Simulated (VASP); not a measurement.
Ce, 4 atoms in the cell. The structure is hexagonal, space group P6_3/mmc (No. 194). The conventional cell has a = 3.667 Å, b = 3.667 Å, c = 11.798 Å, α = 90.00°, β = 90.00°, γ = 120.00°. Within 4.8 Å of Ce (site symmetry -3m) lie 12 Ce at 3.63 to 3.67 Å. Ce (site symmetry -6m2) has 12 Ce at 3.63 to 3.67 Å within 4.8 Å. This isn't the form of Ce at room conditions, which is fcc.

```yaml
Program: VASP 6.6.1
Task: relaxation of shape and atoms at fixed volume
Functional: PBE
Potentials_or_basis: VASP PAW PBE potentials, release 64 (Ce)
Cutoff: 600 eV
k_mesh: 6 × 6 × 2
Occupations: gaussian, width 0.05 eV
Spin: collinear spin, ferromagnetic start
Starting_moments: "[1.19, 1.19, 1.15, 1.15] μB"
Hubbard_terms: Ce f U = 5.0 eV
Dipole_correction: no
Further_INCAR_settings: ALGO = Normal; EDIFF = 1e-06; IBRION = 2; EDIFFG = -0.04; NSW = 60; ISIF = 4
```

Potentials or basis: VASP PAW PBE potentials, release 64 (Ce).

Run with:

```console
$ cat potpaw_PBE.64/Ce/POTCAR > POTCAR
$ mpirun -np 1 vasp_std > vasp.out
```

Hardware: 1 thread of Intel(R) Xeon(R) 6975P-C (Granite Rapids), with other jobs on the host.

Problem. How long does it take, and how much memory?

Solution. Run time: 22 min on 1 thread of Intel(R) Xeon(R) 6975P-C (Granite Rapids), with other jobs on the host, peak memory 0.42 GiB. Counts: scf iterations 166, k points 14, ion steps 3.
